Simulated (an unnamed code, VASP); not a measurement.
# Two plane-wave programs on BeH2

```
CELL_PARAMETERS angstrom
-1.05594 1.05594 4.18551
1.05594 -1.05594 4.18551
1.05594 1.05594 -4.18551
ATOMIC_POSITIONS crystal
Be 0.00000 0.00000 0.00000
H 0.61949 0.61949 0.00000
H 0.38051 0.38051 0.00000
```

Change from the starting cell: species swapped into the AlTc2 type (I4/mmm, No. 139).

Alike in both runs: functional PBE; k mesh 10 × 10 × 10; occupations gaussian, width 0.1 eV; no spin polarisation.

The unnamed code relaxed the structure, and its values are those at the end. VASP's run is a single point on that final structure, the one shown.

```csv
,VASP,unnamed code
version,VASP 6.6.1,unnamed code
potentials or method,"VASP PAW PBE potentials, release 64 (Be, H), cutoff 520 eV","scalar-relativistic, plane waves, PAW"
valence electrons in the cell,4,4
```

```csv
,VASP,unnamed code,unnamed code less VASP
gap on the k mesh at the Fermi level (eV),none,none,-
pressure (GPa),-0.1,0.0,+0.12
rms of the force components (eV/Å),0.003,0.005,+0.0014
```

A gap of «none» marks a metal or a gap that the smearing closes.

The k mesh is coarse, so the values compare programs but aren't converged.

How long it took:

|  | unnamed code | VASP |
| --- | --- | --- |
| wall time | 5.3 s | not given |
| run on | 1 thread | 1 core |
| processor | AMD EPYC 9R45 (Zen 5) | Intel Xeon Platinum 8259CL (Skylake/Cascade Lake) |
| launch command | `dft run input.yaml --threads 1 --pin off --max-ram 2048MiB --backend cpu --events-out ev --progress --plain --runs-dir out` | `mpirun -np 1 vasp_std > vasp.out` |

Each time is that of a single run on a host shared with other jobs, which can slow it. The unnamed code's time covers its whole relaxation, of 10 steps. The unnamed code was a development build. These times show the scale of the cost.
